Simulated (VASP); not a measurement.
# Al2P3 (R-3m) in VASP: further runs

Al2P3 is run at these levels: PBE; tasks: single point, relaxation of cell and atoms.

All numbers are computed with VASP 6.6.1; they aren't measurements. Logs are shortened: lines on timing, memory, paths and dates and some standing lists are left out, and cuts for length are marked.

### 1 The cell of the first run

It takes space group R-3m (No. 166, trigonal). Conventional cell: a = 3.553 Å, b = 3.553 Å, c = 22.496 Å, α = 90.00°, β = 90.00°, γ = 120.00°. Al (site symmetry 3m) has 6 P at 2.50 to 2.63 Å within 3.3 Å. Within 3.3 Å of P (site symmetry -3m) lie 6 Al at 2.50 Å. P (site symmetry 3m) has 3 P at 2.45 Å and 3 Al at 2.63 Å within 3.2 Å.

### 2 Single point, PBE

INCAR reads:

```
ALGO = Normal
EDIFF = 1E-6
ENCUT = 520
GGA = PE
ISIF = 2
ISMEAR = 0
LASPH = True
LCHARG = False
LREAL = False
LWAVE = False
NBANDS = 18
NELM = 80
PREC = Accurate
SIGMA = 0.1
```

KPOINTS reads:

```
k-points
0
Gamma
  8 8 8
```

POSCAR reads:

```
Al2P3
1.0
   -1.7764320490      3.0768705650      0.0000000000
   -3.5528640980      0.0000000000      0.0000000000
   -1.7764320490      1.0256235217      7.4988282891
Al P
2 3
Direct
    0.6032279767      0.6032279767      0.1903160698
    0.3967720233      0.3967720233      0.8096839302
    0.0000000000      0.0000000000      0.0000000000
    0.8036159855      0.8036159855      0.5891520435
    0.1963840145      0.1963840145      0.4108479565
```

Potentials or basis: VASP PAW PBE potentials, release 64 (Al, P).

Command:

```
$ cat potpaw_PBE.64/Al/POTCAR potpaw_PBE.64/P/POTCAR > POTCAR
$ mpirun -np 1 vasp_std > vasp.out
```

OUTCAR:

```text
EDIFF = 1E-6
   ENCUT = 520
   GGA = PE
   ISIF = 2
   ISMEAR = 0
   LASPH = True
   LREAL = False
   NELM = 80
   PREC = Accurate

 ion  position               nearest neighbor table
   1  0.603  0.603  0.190-   3 2.50   3 2.50   3 2.50   5 2.63   5 2.63   5 2.63
   2  0.397  0.397  0.810-   3 2.50   3 2.50   3 2.50   4 2.63   4 2.63   4 2.63
   3  0.000  0.000  0.000-   1 2.50   2 2.50   2 2.50   1 2.50   1 2.50   2 2.50
   4  0.804  0.804  0.589-   5 2.45   5 2.45   5 2.45   2 2.63   2 2.63   2 2.63
   5  0.196  0.196  0.411-   4 2.45   4 2.45   4 2.45   1 2.63   1 2.63   1 2.63

  LATTYP: Found a trigonal (rhomboedric) cell.
 ALAT       =     7.7743192719
 COS(alpha) =     0.8955754888

  Lattice vectors:

 A1 = (   0.0000000000,  -2.0512470433,   7.4988282891)
 A2 = (   1.7764320490,   1.0256235217,   7.4988282891)
 A3 = (  -1.7764320490,   1.0256235217,   7.4988282891)

Analysis of symmetry for initial positions (statically):
=====================================================================
 Subroutine PRICEL returns:
 Original cell was already a primitive cell.

 Routine SETGRP: Setting up the symmetry group for a
 trigonal (rhombohedral) supercell.

 Subroutine GETGRP returns: Found 12 space group operations
 (whereof 12 operations were pure point group operations)
 out of a pool of 12 trial point group operations.

The static configuration has the point symmetry D_3d.

Analysis of symmetry for dynamics (positions and initial velocities):
=====================================================================
 Subroutine PRICEL returns:
 Original cell was already a primitive cell.

 Routine SETGRP: Setting up the symmetry group for a
 trigonal (rhombohedral) supercell.

 Subroutine GETGRP returns: Found 12 space group operations
 (whereof 12 operations were pure point group operations)
 out of a pool of 12 trial point group operations.

The dynamic configuration has the point symmetry D_3d.

 Subroutine INISYM returns: Found 12 space group operations
 (whereof 12 operations are pure point group operations),
 and found     1 'primitive' translations

----------------------------------------------------------------------------------------

                                     Primitive cell

  volume of cell :      81.9750

  direct lattice vectors                    reciprocal lattice vectors
    -1.776432049  3.076870565  0.000000000     0.000000000  0.325005547 -0.044451389
    -3.552864098  0.000000000  0.000000000    -0.281463060 -0.162502773 -0.044451389
    -1.776432049  1.025623522  7.498828289     0.000000000  0.000000000  0.133354167

  length of vectors
     3.552864098  3.552864098  7.774319272     0.328031296  0.328031296  0.133354167

  position of ions in fractional coordinates (direct lattice)
     0.603227977  0.603227977  0.190316070
     0.396772023  0.396772023  0.809683930
     0.000000000  0.000000000  0.000000000
     0.803615986  0.803615986  0.589152044
     0.196384014  0.196384014  0.410847956

  ion indices of the primitive-cell ions
   primitive index   ion index
                 1           1
                 2           2
                 3           3
                 4           4
                 5           5

----------------------------------------------------------------------------------------

 KPOINTS: k-points

Automatic generation of k-mesh.
 Grid dimensions read from file:
 generate k-points for:    8    8    8

 Generating k-lattice:

  Cartesian coordinates                     Fractional coordinates (reciprocal lattice)
     0.000000000  0.040625693 -0.005556424     0.125000000  0.000000000  0.000000000
    -0.035182882 -0.020312847 -0.005556424    -0.000000000  0.125000000 -0.000000000
     0.000000000  0.000000000  0.016669271     0.000000000  0.000000000  0.125000000

  Length of vectors
     0.041003912  0.041003912  0.016669271

  Shift w.r.t. Gamma in fractional coordinates (k-lattice)
     0.000000000  0.000000000  0.000000000

 Subroutine IBZKPT returns following result:
 ===========================================

 Found     65 irreducible k-points:

 Following reciprocal coordinates:
            Coordinates               Weight
  0.000000  0.000000  0.000000      1.000000
  0.125000  0.000000  0.000000      6.000000
  0.250000  0.000000  0.000000      6.000000
  0.375000  0.000000  0.000000      6.000000
  0.500000  0.000000  0.000000      3.000000
  0.125000  0.125000 -0.000000      6.000000
[... 16 lines left out ...]
  0.250000  0.000000  0.125000      6.000000
  0.375000  0.000000  0.125000      6.000000
 [... further k-points ...]
   k-points           NKPTS =     65   k-points in BZ     NKDIM =     65   number of bands    NBANDS=     18
   number of dos      NEDOS =    301   number of ions     NIONS =      5
   total plane-waves  NPLWV =  47040
   dimension x,y,z NGX =    28 NGY =   28 NGZ =   60
   dimension x,y,z NGXF=    56 NGYF=   56 NGZF=  120
   ions per type =               2   3
   NGX,Y,Z   is equivalent  to a cutoff of  13.10, 13.10, 12.83 a.u.
   NGXF,Y,Z  is equivalent  to a cutoff of  26.20, 26.20, 25.66 a.u.
 SYSTEM =  unknown system
   PREC   = accura    normal or accurate (medium, high low for compatibility)
   ISTART =      0    job   : 0-new  1-cont  2-samecut
   ICHARG =      2    charge: 1-file 2-atom 10-const
   ISPIN  =      1    spin polarized calculation?
   LNONCOLLINEAR =      F non collinear calculations
   LSORBIT =      F    spin-orbit coupling
   LASPH  =      T    aspherical Exc in radial PAW
   ENCUT  =  520.0 eV  38.22 Ry    6.18 a.u.   6.61  6.61 14.46*2*pi/ulx,y,z
   NELM   =     80;   NELMIN=  2; NELMDL= -5     # of ELM steps
   EDIFF  = 0.1E-05   stopping-criterion for ELM
   LREAL  =      F    real-space projection
[... 7 lines left out ...]
   TEBEG  =    0.0;   TEEND  =   0.0 temperature during run
   PSTRESS=    0.0 pullay stress
   NELECT =      21.0000    total number of electrons
   NUPDOWN=      -1.0000    fix difference up-down
   EMIN   =  10.00;   EMAX   =-10.00  energy-range for DOS
   EFERMI =   0.00;   METHOD = LEGACY
   ISMEAR =     0;   SIGMA  =   0.10  broadening in eV -4-tet -1-fermi 0-gaus
   EFERMI_NEDOS =   21; number of points for ismear=-14 and -15
   IALGO  =     38    algorithm
   IMIX   =      4    mixing-type and parameters
     AMIX     =   0.40;   BMIX     =  1.00
     AMIX_MAG =   1.60;   BMIX_MAG =  1.00
  volume/ion in A,a.u.               =      16.39       110.64
  Fermi-wavevector in a.u.,A,eV,Ry     =   1.039731  1.964806 14.708440  1.081040
  Thomas-Fermi vector in A             =   2.174274
   LORBIT       =      0    0 simple, 1 ext, 2 COOP (PROOUT), +10 PAW based schemes
   GGA     = PE    functional components
   LHFCALC =     F    Hartree Fock is set to
   AEXX    =    0.0000 exact exchange contribution
   IVDW    =     0    specifies the selected vdW correction
   LEPSILON=     F    determine dielectric tensor
   LRPA    =     F    only Hartree local field effects (RPA)
 non-spin polarized calculation
 Gauss-broadening in eV      SIGMA  =   0.10
  energy-cutoff  :      520.00
  volume of cell :       81.97
 maximum number of plane-waves:      2236
 NGX is ok and might be reduce to    28

 number of electron      21.0000000 magnetization

 Free energy of the ion-electron system (eV)
  ---------------------------------------------------
  ext. energy  EPLUGINS =         0.00000000
  ---------------------------------------------------
  free energy    TOTEN  =       -24.21546223 eV

  energy without entropy =      -24.20589331  energy(sigma->0) =      -24.21067777

 E-fermi :   8.0552     XC(G=0): -10.4769

 val. band max:        8.0219150221   @ k =  -0.2500   0.1250  -0.0000
 cond. band min:       8.0643981281   @ k =  -0.1250  -0.2500   0.2500
 fundamental gap:      0.0424831060
 Fermi energy:         8.0551845557

 k-point     1 :       0.0000    0.0000    0.0000
  band No.  band energies     occupation
      1      -6.4991      2.00000
      2      -4.5601      2.00000
      3      -2.2909      2.00000
      4       3.4537      2.00000
      5       4.0151      2.00000
      6       6.1760      2.00000
[... 10 lines left out ...]
     17      14.0390      0.00000
     18      14.4014      0.00000

 k-point     2 :       0.1250    0.0000    0.0000
  band No.  band energies     occupation
      1      -6.2847      2.00000
      2      -4.3748      2.00000
      3      -2.0928      2.00000
      4       3.1400      2.00000
      5       4.1792      2.00000
      6       5.0732      2.00000
[... 10 lines left out ...]
     17      12.9489      0.00000
     18      13.3407      0.00000

 k-point     3 :       0.2500    0.0000    0.0000
  band No.  band energies     occupation
      1      -5.6543      2.00000
      2      -3.8429      2.00000
      3      -1.5978      2.00000
      4       1.7996      2.00000
      5       3.4769      2.00000
      6       4.5294      2.00000
[... 10 lines left out ...]
     17      13.2918      0.00000
     18      14.0102      0.00000

 k-point     4 :       0.3750    0.0000    0.0000
  band No.  band energies     occupation
      1      -4.6731      2.00000
      2      -3.0883      2.00000
      3      -1.5721      2.00000
      4       0.9072      2.00000
      5       1.8040      2.00000
      6       3.7911      2.00000
[... 375 lines left out ...]
      4       2.7488      2.00000
      5       4.7473      2.00000
      6       6.1723      2.00000
[... 10 lines left out ...]
     17      13.7373      0.00000
     18      14.1240      0.00000

 k-point    23 :       0.2500    0.0000    0.1250
  band No.  band energies     occupation
      1      -5.6600      2.00000
      2      -3.8159      2.00000
      3      -1.6459      2.00000
      4       1.9008      2.00000
      5       3.3249      2.00000
      6       4.4830      2.00000
[... 10 lines left out ...]
     17      13.5081      0.00000
     18      13.7618      0.00000

 k-point    24 :       0.3750    0.0000    0.1250
  band No.  band energies     occupation
      1      -4.6869      2.00000
      2      -3.0345      2.00000
      3      -1.6025      2.00000
      4       0.8554      2.00000
      5       1.6802      2.00000
      6       4.1475      2.00000
[... 10 lines left out ...]
     17      13.9420      0.00000
     18      14.9366      0.00000

 [... further k-points ...]

------------------------ aborting loop because EDIFF is reached ----------------------------------------

  FORCE on cell =-STRESS in cart. coord.  units (eV):
  Direction    XX          YY          ZZ          XY          YZ          ZX
  --------------------------------------------------------------------------------------
  -------------------------------------------------------------------------------------
  Total        0.2904343      0.2904343     -0.4946008      0.0000000     -0.0000000      0.0000000
  in kB        5.6764566      5.6764566     -9.6668325      0.0000000     -0.0000000      0.0000000
  external PRESSURE =       0.5620269 kB  Pullay stress =       0.0000000 kB

 VOLUME and BASIS-vectors are now :
 -----------------------------------------------------------------------------
  energy-cutoff  :      520.00
  volume of cell :       81.97
      direct lattice vectors                 reciprocal lattice vectors
    -1.776432049  3.076870565  0.000000000     0.000000000  0.325005547 -0.044451389
    -3.552864098  0.000000000  0.000000000    -0.281463060 -0.162502773 -0.044451389
    -1.776432049  1.025623522  7.498828289     0.000000000  0.000000000  0.133354167

 POSITION                                       TOTAL-FORCE (eV/Angst)
 -----------------------------------------------------------------------------------
     -3.55286      2.05125      1.42715         0.000000      0.000000      0.031263
     -3.55286      2.05125      6.07168        -0.000000     -0.000000     -0.031263
      0.00000      0.00000      0.00000        -0.000000      0.000000      0.000000
     -5.32930      3.07687      4.41795         0.000000     -0.000000     -0.141880
     -1.77643      1.02562      3.08088        -0.000000      0.000000      0.141880
 -----------------------------------------------------------------------------------
    total drift:                                0.000000     -0.000000      0.000000

  FREE ENERGIE OF THE ION-ELECTRON SYSTEM (eV)
  ---------------------------------------------------
  free  energy   TOTEN  =       -24.2154622346 eV

  energy  without entropy=      -24.2058933148  energy(sigma->0) =      -24.21067777
```

It took 3.6 min on 1 thread of AMD EPYC 7R13, shared host; peak memory 0.21 GiB.

Results:

```
Free energy            : -24.2155 eV
Pressure               : 0.1 GPa
Largest force          : 0.142 eV/Å
Band gap on the k mesh : zero (an odd number of electrons rules out a gap without spin polarisation)
```

Forces in eV/Å, atoms in the order of the input:
```
Al   0.000  0.000  0.031
Al   0.000  0.000 -0.031
P    0.000  0.000  0.000
P    0.000  0.000 -0.142
P    0.000  0.000  0.142
```

Levels at points of the mesh, in eV from the Fermi level:
```
           k point  band 8  band 9  band 10  band 11  band 12  band 13
(0.00, 0.00, 0.00)   -0.70   -0.70     0.68     0.68     0.89     3.35
(0.50, 0.00, 0.00)   -2.84   -2.55    -1.49    -1.27     0.11     1.23
(0.50, 0.50, 0.00)   -3.79   -2.93    -2.18     0.17     0.34     0.77
(0.00, 0.00, 0.50)   -0.63   -0.63     0.10     0.60     0.60     3.01
```

Caveat: an odd number of electrons without spin polarisation forces a metal; a magnetic or distorted state may lie lower.

### 3 Single point, PBE

INCAR reads:

```
SYSTEM = Al2P3
  PREC = Accurate
  ENCUT = 520
  EDIFF = 1E-6
  ISMEAR = 0
  SIGMA = 0.1
  LREAL = .False.
  LASPH = .True.
  NELM = 100
  ALGO = Normal
  ISIF = 2
  LWAVE = .False.
  LCHARG = .False.
  GGA = PE
  NBANDS = 18
```

KPOINTS reads:

```
regular mesh
0
Gamma
  12 12 12
  0 0 0
```

POSCAR reads:

```
Al2P3
1.0
    1.7764320490      1.0256235217      7.4988282891
   -1.7764320490      1.0256235217      7.4988282891
    0.0000000000     -2.0512470434      7.4988282891
Al P
2 3
Direct
    0.3967720233      0.3967720233      0.3967720233
    0.6032279767      0.6032279767      0.6032279767
    0.0000000000      0.0000000000      0.0000000000
    0.1963840145      0.1963840145      0.1963840145
    0.8036159855      0.8036159855      0.8036159855
```

Potentials or basis: VASP PAW PBE potentials, release 64 (Al, P).

Command:

```
$ cat potpaw_PBE.64/Al/POTCAR potpaw_PBE.64/P/POTCAR > POTCAR
$ mpirun -np 1 vasp_std > vasp.out
```

OUTCAR:

```text
SYSTEM = Al2P3
   PREC = Accurate
   ENCUT = 520
   EDIFF = 1E-6
   ISMEAR = 0
   LREAL = .False.
   LASPH = .True.
   NELM = 100
   ISIF = 2
   GGA = PE

 ion  position               nearest neighbor table
   1  0.397  0.397  0.397-   3 2.50   3 2.50   3 2.50   5 2.63   5 2.63   5 2.63
   2  0.603  0.603  0.603-   3 2.50   3 2.50   3 2.50   4 2.63   4 2.63   4 2.63
   3  0.000  0.000  0.000-   2 2.50   2 2.50   1 2.50   1 2.50   2 2.50   1 2.50
   4  0.196  0.196  0.196-   5 2.45   5 2.45   5 2.45   2 2.63   2 2.63   2 2.63
   5  0.804  0.804  0.804-   4 2.45   4 2.45   4 2.45   1 2.63   1 2.63   1 2.63
[... 710 lines left out ...]
  -------------------------------------------------------------------------------------
  Total       -0.0627872     -0.0627872     -0.0542358      0.0000000     -0.0000000     -0.0000000
  in kB       -1.2271586     -1.2271586     -1.0600232      0.0000000     -0.0000000     -0.0000000
  external PRESSURE =      -1.1714468 kB  Pullay stress =       0.0000000 kB

 VOLUME and BASIS-vectors are now :
 -----------------------------------------------------------------------------
  energy-cutoff  :      520.00
  volume of cell :       81.97
      direct lattice vectors                 reciprocal lattice vectors
     1.776432049  1.025623522  7.498828289     0.281463060  0.162502773  0.044451389
    -1.776432049  1.025623522  7.498828289    -0.281463060  0.162502773  0.044451389
     0.000000000 -2.051247043  7.498828289     0.000000000 -0.325005547  0.044451389

 POSITION                                       TOTAL-FORCE (eV/Angst)
 -----------------------------------------------------------------------------------
      0.00000      0.00000      8.92598         0.000000     -0.000000     -0.005244
      0.00000      0.00000     13.57051         0.000000      0.000000      0.005244
      0.00000      0.00000      0.00000         0.000000      0.000000      0.000000
      0.00000      0.00000      4.41795         0.000000      0.000000     -0.020356
      0.00000      0.00000     18.07853         0.000000     -0.000000      0.020356
 -----------------------------------------------------------------------------------
    total drift:                                0.000000      0.000000      0.000000

  FREE ENERGIE OF THE ION-ELECTRON SYSTEM (eV)
  ---------------------------------------------------
  free  energy   TOTEN  =       -24.2447212992 eV

  energy  without entropy=      -24.2371443559  energy(sigma->0) =      -24.24093283
```

stdout:

```text
POSCAR found type information on POSCAR AlP
 POSCAR found :  2 types and       5 ions
 scaLAPACK will be used
 LDA part: xc-table for (Slater+PW92), standard interpolation
 POSCAR, INCAR and KPOINTS ok, starting setup
 FFT: planning ... GRIDC
 FFT: planning ... GRID_SOFT
 FFT: planning ... GRID
 WAVECAR not read
 entering main loop
```

Run time: 51 min. Hardware: 1 thread of AMD EPYC 7R13, shared host; peak memory 0.57 GiB.

What came out:

- Free energy: -24.2447 eV
- Pressure: -0.1 GPa
- Largest force: 0.020 eV/Å
- Band gap on the k mesh: zero (an odd number of electrons rules out a gap without spin polarisation)

Forces on the atoms (eV/Å):
```
Al   0.000  0.000 -0.005
Al   0.000  0.000  0.005
P    0.000  0.000  0.000
P    0.000  0.000 -0.020
P    0.000  0.000  0.020
```

Caveat: an odd number of electrons without spin polarisation forces a metal; a magnetic or distorted state may lie lower.

### 4 Single point, PBE

INCAR reads:

```
SYSTEM = Al2P3
PREC = Accurate
ENCUT = 500
EDIFF = 1E-6
ISMEAR = 0
SIGMA = 0.1
LREAL = .False.
LASPH = .True.
NELM = 120
ALGO = Normal
ISIF = 2
LWAVE = .False.
LCHARG = .False.
GGA = PE
NBANDS = 18
GGA_COMPAT = .False.
```

KPOINTS reads:

```
Automatic mesh
0
Gamma
  6 6 6
  0 0 0
```

POSCAR reads:

```
Al2P3
1.0
    1.7932508364      1.0353338531      7.3689129233
   -1.7932508364      1.0353338531      7.3689129233
    0.0000000000     -2.0706677063      7.3689129233
Al P
2 3
Direct
    0.3967363894      0.3967363894      0.3967363894
    0.6032636106      0.6032636106      0.6032636106
    0.0000000000      0.0000000000      0.0000000000
    0.1964155072      0.1964155072      0.1964155072
    0.8035844928      0.8035844928      0.8035844928
```

Command:

```
$ cat potpaw_PBE.64/Al/POTCAR potpaw_PBE.64/P/POTCAR > POTCAR
$ mpirun -np 1 vasp_std > vasp.out
```

Wall time 3.2 min (1 thread of Intel Xeon 8481C, shared host); peak memory 0.41 GiB.

The run converged. Its results:

```
Free energy            : -24.2649 eV
Pressure               : -0.1 GPa
Largest force          : 0.023 eV/Å
Band gap on the k mesh : zero (an odd number of electrons rules out a gap without spin polarisation)
```

Forces in eV/Å, atoms in the order of the input:
```
Al   0.000  0.000 -0.005
Al   0.000  0.000  0.005
P    0.000  0.000  0.000
P    0.000  0.000 -0.023
P    0.000  0.000  0.023
```

Stress tensor (GPa, compression positive):
```
-0.03  0.00  0.00
 0.00 -0.03  0.00
 0.00  0.00 -0.13
```

Levels at points of the mesh, in eV from the Fermi level:
| k point | band 7 | band 8 | band 9 | band 10 | band 11 | band 12 | band 13 | band 14 |
| --- | --- | --- | --- | --- | --- | --- | --- | --- |
| (0.00, 0.00, 0.00) | -2.02 | -0.81 | -0.81 | 0.54 | 0.54 | 0.71 | 3.20 | 3.20 |
| (0.50, 0.00, 0.00) | -3.86 | -2.69 | -2.62 | -1.41 | -1.27 | 0.25 | 1.24 | 3.08 |
| (0.50, 0.50, 0.00) | -3.98 | -3.62 | -2.90 | -2.22 | 0.27 | 0.29 | 0.76 | 1.51 |
| (0.50, 0.50, 0.50) | -0.82 | -0.73 | -0.73 | -0.05 | 0.45 | 0.45 | 2.89 | 3.99 |

Caveat: an odd number of electrons without spin polarisation forces a metal; a magnetic or distorted state may lie lower.

(Continued in part 2 of 2.)

The gap in the log of VASP goes by the Fermi energy; the results here count the filled bands.